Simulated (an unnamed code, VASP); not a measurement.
**One calculation of BiSb3O2, two programs**

```
CELL_PARAMETERS angstrom
3.59840 0.00000 0.00000
0.00000 3.59840 0.00000
0.00000 0.00000 13.39036
ATOMIC_POSITIONS crystal
Sb 0.00000 0.00000 0.66477
Sb 0.00000 0.00000 0.33523
Sb 0.50000 0.50000 0.50000
Bi 0.00000 0.00000 0.00000
O 0.50000 0.50000 0.86814
O 0.50000 0.50000 0.13186
```

Change from the starting cell: species swapped into the Er2Mg3Ru type (P4/mmm, No. 123).

Alike in both runs: task relaxation of cell and atoms; functional PBE; k mesh 6 × 6 × 2; occupations gaussian, width 0.1 eV; no spin polarisation.

```csv
,VASP,unnamed code
version,VASP 6.6.1,unnamed code
potentials or method,"VASP PAW PBE potentials, release 64 (Sb, Bi_d, O), cutoff 600 eV","scalar-relativistic, plane waves, PAW"
valence electrons in the cell,42,72
```

The unnamed code gave:

| Property | Result |
| --- | --- |
| gap on the k mesh at the Fermi level, each at its own relaxed structure (eV) | none |
| relaxed volume (Å³/atom) | 20.36 |
| relaxed cell length with the largest relative difference (Å) | 3.154 |

Estimate VASP's values.

gap on the k mesh at the Fermi level, each at its own relaxed structure (eV): none; relaxed volume (Å³/atom): 20.33; relaxed cell length with the largest relative difference (Å): 3.151.

A gap of «none» marks a metal or a gap that the smearing closes. VASP's potentials hold 42 valence electrons a cell and the unnamed code's 72, so a difference there can come from the potentials and not from the codes.

Spin-orbit coupling is off throughout. Noted on VASP's run: the volume moved by over 15 %; too few bands were computed for a metal, which touches its energy and stress.

Cost of the runs:

- unnamed code: 70 s of wall time on 1 thread of an Intel Xeon Platinum 8488C (Sapphire Rapids), started by `dft run input.yaml --threads 1 --pin off --max-ram 2560MiB --backend cpu --events-out ev --progress --plain --runs-dir out`.

Each time is that of a single run on a host shared with other jobs, which can slow it. The unnamed code's time covers its whole relaxation, of 8 steps. The unnamed code was a development build. These times show the scale of the cost.
